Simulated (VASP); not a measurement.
A run of VASP 6.6.1 is set up as follows.

The input INCAR:

```
PREC     = Accurate       # precision mode
ENCUT    = 600            # plane-wave cutoff, eV
EDIFF    = 1E-6           # SCF threshold, eV
ISMEAR   = -1             # smearing method
SIGMA    = 0.08           # smearing width, eV
LREAL    = False          # projectors in reciprocal space
LASPH    = True           # aspherical terms in the spheres
NELM     = 120            # most SCF steps
ALGO     = Normal         # electronic algorithm
ISIF     = 2              # what is computed and relaxed
LWAVE    = False          # write WAVECAR
LCHARG   = False          # write CHGCAR
GGA      = PS             # functional
NBANDS   = 26             # bands
GGA_COMPAT= False
```

KPOINTS

```
regular mesh
0
Gamma
  11 11 11
```

Contents of POSCAR:

```
CrCuO2
1.0
    1.5798544948      0.9121294178      6.0571538443
   -1.5798544948      0.9121294178      6.0571538443
    0.0000000000     -1.8242588357      6.0571538443
Cr Cu O
1 1 2
Direct
    0.5000000000      0.5000000000      0.5000000000
    0.0000000000      0.0000000000      0.0000000000
    0.1079200000      0.1079200000      0.1079200000
    0.8920800000      0.8920800000      0.8920800000
```

Potentials or basis: VASP PAW PBE potentials, release 64 (Cr_pv, Cu, O).

Run with:

```sh
$ cat potpaw_PBE.64/Cr_pv/POTCAR potpaw_PBE.64/Cu/POTCAR potpaw_PBE.64/O/POTCAR > POTCAR
$ mpirun -np 1 vasp_std > vasp.out
```

What does it give for the band gap on the k mesh?

Zero (an odd number of electrons rules out a gap without spin polarisation).

Predict the largest force.

0.302 eV/Å.

Predict the pressure.

-29.4 GPa.

Stress tensor (GPa, compression positive):
```
-29.59   0.00   0.00
  0.00 -29.59   0.00
  0.00   0.00 -28.98
```

Caveat: the cell stands under tension; the PAW data sets were made with another functional, which shifts forces and pressure a little; an odd number of electrons without spin polarisation forces a metal; a magnetic or distorted state may lie lower; the run has no spin polarisation; semilocal functionals often make such compounds metallic where correlation or magnetic order opens a gap, which also shifts bond lengths. With open d or f shells a metallic result of PBEsol can be an artefact of self-interaction; +U or a hybrid may open a gap.

Time and hardware: the PBEsol single point behind this (4 atoms in its input) took 10 min of wall time on one MPI rank of AMD EPYC 9R45 (Zen 5). The host was shared with other jobs.
